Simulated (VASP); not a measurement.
# Sr (P6_3/mmc) in VASP: a series of runs

The runs below take Sr through single point, relaxation of cell and atoms, with PBEsol.

Everything below comes from runs of VASP 6.6.1. Logs are shortened: lines on timing, memory, paths and dates and some standing lists are left out, and cuts for length are marked.

### 1 The cell of the first run

The structure is hexagonal, space group P6_3/mmc (No. 194). The conventional cell has a = 4.190 Å, b = 4.190 Å, c = 13.712 Å, α = 90.00°, β = 90.00°, γ = 120.00°. Sr (site symmetry -3m) has 12 Sr at 4.19 to 4.20 Å within 5.5 Å. Within 5.5 Å of Sr (site symmetry -6m2) lie 12 Sr at 4.19 to 4.20 Å.

This isn't the form of Sr at room conditions, which is fcc.

### 2 Single point, PBEsol

INCAR reads:

```
  ALGO = Fast
  EDIFF = 1E-6
  ENCUT = 520
  GGA = PS
  ISIF = 2
  ISMEAR = 0
  LASPH = T
  LCHARG = F
  LREAL = F
  LWAVE = F
  NBANDS = 28
  NELM = 80
  PREC = Accurate
  SIGMA = 0.1
```

KPOINTS reads:

```
k-points
0
Gamma
  12 12 4
```

POSCAR reads:

```
Sr
1.0
    4.1898268422      0.0000000000      0.0000000000
   -2.0949134211      3.6284964828      0.0000000000
    0.0000000000      0.0000000000     13.7119896805
Sr
4
Direct
    0.0000000000      0.0000000000      0.0000000000
    0.3333333333      0.6666666667      0.2500000000
    0.0000000000      0.0000000000      0.5000000000
    0.6666666667      0.3333333333      0.7500000000
```

Potentials or basis: VASP PAW PBE potentials, release 64 (Sr_sv).

Started as:

```
cat potpaw_PBE.64/Sr_sv/POTCAR > POTCAR
mpirun -np 1 vasp_std > vasp.out
```

OUTCAR:

```text
EDIFF = 1E-6
   ENCUT = 520
   GGA = PS
   ISIF = 2
   ISMEAR = 0
   LASPH = T
   LREAL = F
   NELM = 80
   PREC = Accurate

 ion  position               nearest neighbor table
   1  0.000  0.000  0.000-   2 4.20   4 4.20   2 4.20   4 4.20   4 4.20   2 4.20
   2  0.333  0.667  0.250-   1 4.20   3 4.20   1 4.20   3 4.20   1 4.20   3 4.20
   3  0.000  0.000  0.500-   2 4.20   4 4.20   2 4.20   4 4.20   4 4.20   2 4.20
   4  0.667  0.333  0.750-   1 4.20   3 4.20   1 4.20   3 4.20   1 4.20   3 4.20

  LATTYP: Found a hexagonal cell.
 ALAT       =     4.1898268422
 C/A-ratio  =     3.2726864849

  Lattice vectors:

 A1 = (   4.1898268422,   0.0000000000,   0.0000000000)
 A2 = (  -2.0949134211,   3.6284964828,   0.0000000000)
 A3 = (   0.0000000000,   0.0000000000,  13.7119896805)

Analysis of symmetry for initial positions (statically):
=====================================================================
 Subroutine PRICEL returns:
 Original cell was already a primitive cell.

 Routine SETGRP: Setting up the symmetry group for a
 hexagonal supercell.

 Subroutine GETGRP returns: Found 24 space group operations
 (whereof 12 operations were pure point group operations)
 out of a pool of 24 trial point group operations.

The static configuration has the point symmetry D_3d.
 The point group associated with its full space group is D_6h.

Analysis of symmetry for dynamics (positions and initial velocities):
=====================================================================
 Subroutine PRICEL returns:
 Original cell was already a primitive cell.

 Routine SETGRP: Setting up the symmetry group for a
 hexagonal supercell.

 Subroutine GETGRP returns: Found 24 space group operations
 (whereof 12 operations were pure point group operations)
 out of a pool of 24 trial point group operations.

The dynamic configuration has the point symmetry D_3d.
 The point group associated with its full space group is D_6h.

 Subroutine INISYM returns: Found 24 space group operations
 (whereof 12 operations are pure point group operations),
 and found     1 'primitive' translations

----------------------------------------------------------------------------------------

[... 93 lines left out ...]
   LASPH  =      T    aspherical Exc in radial PAW
   ENCUT  =  520.0 eV  38.22 Ry    6.18 a.u.   7.79  7.79 25.50*2*pi/ulx,y,z
   NELM   =     80;   NELMIN=  2; NELMDL= -5     # of ELM steps
   EDIFF  = 0.1E-05   stopping-criterion for ELM
   LREAL  =      F    real-space projection
   EDIFFG = 0.1E-04   stopping-criterion for IOM
   NSW    =      0    number of steps for IOM
   IBRION =     -1    ionic relax: 0-MD 1-quasi-New 2-CG
   NFREE  =      0    steps in history (QN), initial steepest desc. (CG)
   ISIF   =      2    stress and relaxation
   ISYM   =      2    0-nonsym 1-usesym 2-fastsym
   POTIM  = 0.5000    time-step for ionic-motion
   TEBEG  =    0.0;   TEEND  =   0.0 temperature during run
   PSTRESS=    0.0 pullay stress
   NELECT =      40.0000    total number of electrons
   NUPDOWN=      -1.0000    fix difference up-down
   EMIN   =  10.00;   EMAX   =-10.00  energy-range for DOS
   EFERMI =   0.00;   METHOD = LEGACY
   ISMEAR =     0;   SIGMA  =   0.10  broadening in eV -4-tet -1-fermi 0-gaus
   EFERMI_NEDOS =   21; number of points for ismear=-14 and -15
   IALGO  =     68    algorithm
   IMIX   =      4    mixing-type and parameters
     AMIX     =   0.40;   BMIX     =  1.00
     AMIX_MAG =   1.60;   BMIX_MAG =  1.00
  volume/ion in A,a.u.               =      52.12       351.69
  Fermi-wavevector in a.u.,A,eV,Ry     =   0.944250  1.784374 12.131069  0.891608
  Thomas-Fermi vector in A             =   2.072037
   LORBIT       =      0    0 simple, 1 ext, 2 COOP (PROOUT), +10 PAW based schemes
   GGA     = PS    functional components
   LHFCALC =     F    Hartree Fock is set to
   AEXX    =    0.0000 exact exchange contribution
   IVDW    =     0    specifies the selected vdW correction
   LEPSILON=     F    determine dielectric tensor
   LRPA    =     F    only Hartree local field effects (RPA)
 non-spin polarized calculation
 RMM-DIIS sequential band-by-band and
 Gauss-broadening in eV      SIGMA  =   0.10
  energy-cutoff  :      520.00
  volume of cell :      208.46
 maximum number of plane-waves:      5640
 NGX is ok and might be reduce to    32
   NGX = 15   NGY = 15   NGZ = 51

 number of electron      40.0000000 magnetization

 Free energy of the ion-electron system (eV)
  ---------------------------------------------------
  ext. energy  EPLUGINS =         0.00000000
  ---------------------------------------------------
  free energy    TOTEN  =        -7.36141006 eV

  energy without entropy =       -7.33816225  energy(sigma->0) =       -7.34978616

 E-fermi :   1.7057     XC(G=0):  -7.6001

 val. band max:        1.7032058369   @ k =   0.2500   0.0833   0.0000
 cond. band min:       1.7063867597   @ k =   0.2500   0.2500   0.2500
 fundamental gap:      0.0031809227
 Fermi energy:         1.7057066885

 k-point     1 :       0.0000    0.0000    0.0000
  band No.  band energies     occupation
      1     -34.7486      2.00000
      2     -34.7405      2.00000
      3     -34.7386      2.00000
      4     -34.7304      2.00000
      5     -16.8783      2.00000
      6     -16.7628      2.00000
[... 733 lines left out ...]
     27       3.5226      0.00000
     28       3.7581      0.00000

 [... further k-points ...]

------------------------ aborting loop because EDIFF is reached ----------------------------------------

  FORCE on cell =-STRESS in cart. coord.  units (eV):
  Direction    XX          YY          ZZ          XY          YZ          ZX
  --------------------------------------------------------------------------------------
  -------------------------------------------------------------------------------------
  Total        0.0111977      0.0111977      0.0167461      0.0000000     -0.0000000     -0.0000000
  in kB        0.0860626      0.0860626      0.1287069      0.0000000     -0.0000000     -0.0000000
  external PRESSURE =       0.1002774 kB  Pullay stress =       0.0000000 kB

 VOLUME and BASIS-vectors are now :
 -----------------------------------------------------------------------------
  energy-cutoff  :      520.00
  volume of cell :      208.46
      direct lattice vectors                 reciprocal lattice vectors
     4.189826842  0.000000000  0.000000000     0.238673348  0.137798122  0.000000000
    -2.094913421  3.628496483  0.000000000     0.000000000  0.275596243  0.000000000
     0.000000000  0.000000000 13.711989681     0.000000000  0.000000000  0.072928876

 POSITION                                       TOTAL-FORCE (eV/Angst)
 -----------------------------------------------------------------------------------
      0.00000      0.00000      0.00000         0.000000      0.000000      0.000000
     -0.00000      2.41900      3.42800         0.000000     -0.000000     -0.000000
      0.00000      0.00000      6.85599         0.000000      0.000000      0.000000
      2.09491      1.20950     10.28399        -0.000000      0.000000      0.000000
 -----------------------------------------------------------------------------------
    total drift:                               -0.000000      0.000000      0.000000

  FREE ENERGIE OF THE ION-ELECTRON SYSTEM (eV)
  ---------------------------------------------------
  free  energy   TOTEN  =        -7.3614100630 eV

  energy  without entropy=       -7.3381622471  energy(sigma->0) =       -7.34978616
```

Wall time 5.5 min (1 thread of Intel Xeon Platinum 8259CL at 2.50GHz (Skylake/Cascade Lake), shared host); peak memory 0.47 GiB.

What came out:

```
Free energy            : -7.3614 eV
Pressure               : 0.0 GPa
Band gap on the k mesh : zero (bands 20 and 21 overlap by 0.18 eV)
```

Levels at points of the mesh, in eV from the Fermi level:
```tsv
k point	band 18	band 19	band 20	band 21	band 22	band 23
(0.00, 0.00, 0.00)	-2.78	-2.78	-1.20	0.11	1.24	1.26
(0.50, 0.00, 0.00)	-0.89	-0.78	-0.63	0.07	0.23	0.28
(0.00, 0.00, 0.50)	-3.51	-1.82	-1.82	0.54	0.54	1.98
(0.50, 0.00, 0.50)	-1.06	-0.69	-0.69	0.13	0.13	0.32
```

Caveat: the PAW data sets were made with another functional, which shifts forces and pressure a little.

### 3 Relaxation of cell and atoms, PBEsol

This run uses another cell than the first one, of 51.72 Å³/atom.

INCAR reads:

```
SYSTEM = Sr
ALGO = Fast
EDIFF = 1E-7
EDIFFG = -0.01
ENCUT = 600
GGA = PS
IBRION = 2
ISIF = 3
ISMEAR = 0
LASPH = .TRUE.
LCHARG = .FALSE.
LREAL = .FALSE.
LWAVE = .FALSE.
NELM = 80
NSW = 80
PREC = Accurate
SIGMA = 0.1
```

KPOINTS reads:

```
k-points
0
G
  12 12 4
  0 0 0
```

POSCAR reads:

```
Sr
1.0
    4.1957691860      0.0000000000      0.0000000000
   -2.0978845930      3.6336427035      0.0000000000
    0.0000000000      0.0000000000     13.5697943690
Sr
4
Direct
    0.0000000000      0.0000000000      0.0000000000
    0.3333333333      0.6666666667      0.2500000000
    0.0000000000      0.0000000000      0.5000000000
    0.6666666667      0.3333333333      0.7500000000
```

Potentials or basis: VASP PAW PBE potentials, release 64 (Sr_sv).

Started as:

```
cat potpaw_PBE.64/Sr_sv/POTCAR > POTCAR
mpirun -np 1 vasp_std > vasp.out
```

Run time: 55 min. Hardware: 1 thread of Intel Xeon 8259CL, shared host; peak memory 0.58 GiB.

The run converged. Its results:

```yaml
Free_energy: -7.3609 eV
Relaxed_volume: 52.24 Å³/atom
Relaxed_cell: a = 4.194 Å, b = 4.194 Å, c = 13.716 Å, α = 90.00°, β = 90.00°, γ = 120.00°
Space_group_after_relaxing_to_0.1_Å: P6_3/mmc (No. 194)
Energy_gained_by_relaxing: 0.5 meV/atom
Ionic_steps: 5
Pressure_after_relaxing: 0.0 GPa
Band_gap_on_the_k_mesh: zero (bands 20 and 21 overlap by 0.18 eV)
```

The path:
```tsv
step	energy change (eV)	largest force (eV/Å)	pressure (GPa)	volume (Å³)
1	0.0000	0.0000	0.11	206.88
2	-0.0014	0.0000	0.05	207.97
3	-0.0020	0.0000	-0.03	209.21
4	-0.0020	0.0000	-0.03	209.26
5	-0.0021	0.0000	-0.01	208.95
```

Final structure:
```xyz
4
Lattice="4.1942 0.0000 0.0000 -2.0971 3.6323 0.0000 0.0000 0.0000 13.7158" Properties=species:S:1:pos:R:3 pbc="T T T"
Sr    0.0000    0.0000    0.0000
Sr    0.0000    2.4215    3.4290
Sr    0.0000    0.0000    6.8579
Sr    2.0971    1.2108   10.2869
```

Levels at points of the mesh, in eV from the Fermi level:
```csv
k point,band 16,band 17,band 18,band 19,band 20,band 21,band 22,band 23,band 24
"(0.00, 0.00, 0.00)",-18.35,-3.77,-2.78,-2.78,-1.20,0.11,1.24,1.27,2.22
"(0.50, 0.00, 0.00)",-18.38,-1.18,-0.89,-0.78,-0.63,0.07,0.23,0.28,0.28
"(0.00, 0.00, 0.50)",-18.36,-3.50,-3.50,-1.81,-1.81,0.54,0.54,1.98,1.98
"(0.50, 0.00, 0.50)",-18.39,-1.06,-1.06,-0.68,-0.68,0.12,0.12,0.32,0.32
```

Caveat: the PAW data sets were made with another functional, which shifts forces and pressure a little.
